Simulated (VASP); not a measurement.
**NiO: single point with LDA+U**

The system is NiO.

```xyz
4
Lattice="2.7831 0.0000 0.0000 -1.3915 2.4102 2.7161 0.0000 0.0000 5.4323" Properties=species:S:1:pos:R:3 pbc="T T T"
Ni    0.0000    0.0000    0.0000
Ni    0.0000    0.0000    2.7161
O     1.3915    0.8034    1.3581
O     1.3915    0.8034    4.0742
```

```
Program                : VASP 6.6.1
Task                   : single point
Functional             : LDA
Potentials or basis    : VASP PAW LDA potentials, release 64 (Ni, O)
Cutoff                 : 600 eV
k mesh                 : 8 × 8 × 8
Occupations            : gaussian, width 0.05 eV
Spin                   : collinear spin, ferromagnetic start
Starting moments       : [1.7, 1.7, 0.44, 0.44] μB
Hubbard terms          : Ni d U = 3.0 eV
Dipole correction      : no
Further INCAR settings : ALGO = Normal; EDIFF = 1e-06; NBANDS = 28
```

```yaml
Pressure: -13.6 GPa
Largest_force: 0.003 eV/Å
Band_gap_on_the_k_mesh: zero (filled and empty bands overlap)
Net_moment: 4.00 μB per cell
Site_moments: Ni +1.58; O +0.37 μB
Valence_electrons_inside_the_program's_atomic_spheres: Ni 9.05; O 4.93
```

Forces on the atoms (eV/Å):
```
Ni   0.000  0.003  0.000
Ni   0.000  0.003  0.000
O    0.000 -0.003  0.000
O    0.000 -0.003  0.000
```

Stress tensor (GPa, compression positive):
```
-10.74   0.00   0.00
  0.00 -10.76   0.00
  0.00   0.00 -19.43
```

Levels at points of the mesh, in eV from the Fermi level:
Spin up:
```tsv
k point	band 16	band 17	band 18	band 19	band 20	band 21
(0.00, 0.00, 0.00)	-0.56	-0.56	-0.36	1.55	5.42	11.42
(0.50, 0.00, 0.00)	-2.05	-0.57	-0.36	5.42	6.32	9.41
(0.00, 0.50, 0.00)	-0.93	-0.93	-0.57	6.32	7.54	7.83
(0.00, 0.00, 0.50)	-1.60	-0.88	-0.88	5.76	5.76	11.85
(0.50, 0.00, 0.50)	-2.26	-1.00	-1.00	7.17	7.17	10.26
```
Spin down:
| k point | band 12 | band 13 | band 14 | band 15 | band 16 | band 17 |
| --- | --- | --- | --- | --- | --- | --- |
| (0.00, 0.00, 0.00) | -1.13 | 0.37 | 0.37 | 0.43 | 0.43 | 0.84 |
| (0.50, 0.00, 0.00) | -1.15 | -1.12 | -0.87 | 0.20 | 0.84 | 1.97 |
| (0.00, 0.50, 0.00) | -1.79 | -1.15 | -0.87 | 0.20 | 1.28 | 1.28 |
| (0.00, 0.00, 0.50) | -1.23 | -0.92 | -0.92 | 0.74 | 0.74 | 1.38 |
| (0.50, 0.00, 0.50) | -1.29 | -0.84 | -0.84 | 0.85 | 0.85 | 1.47 |

Eigenvalues of the final occupation matrices:
```tsv
site	spin	trace	eigenvalues
site 1 d	1	4.93	0.97 0.97 0.97 1.01 1.01
site 1 d	2	3.37	0.27 0.27 0.93 0.93 0.97
site 2 d	1	4.93	0.97 0.97 0.97 1.01 1.01
site 2 d	2	3.37	0.27 0.27 0.93 0.93 0.97
```

Wall time 10 min on 1 thread of Oxide Virtual Turin-like Processor (shared host), peak memory 0.26 GiB.

Caveat: the stress differs along the axes, from -19 to -11 GPa. The state reached can hang on the start; a lower one may exist.
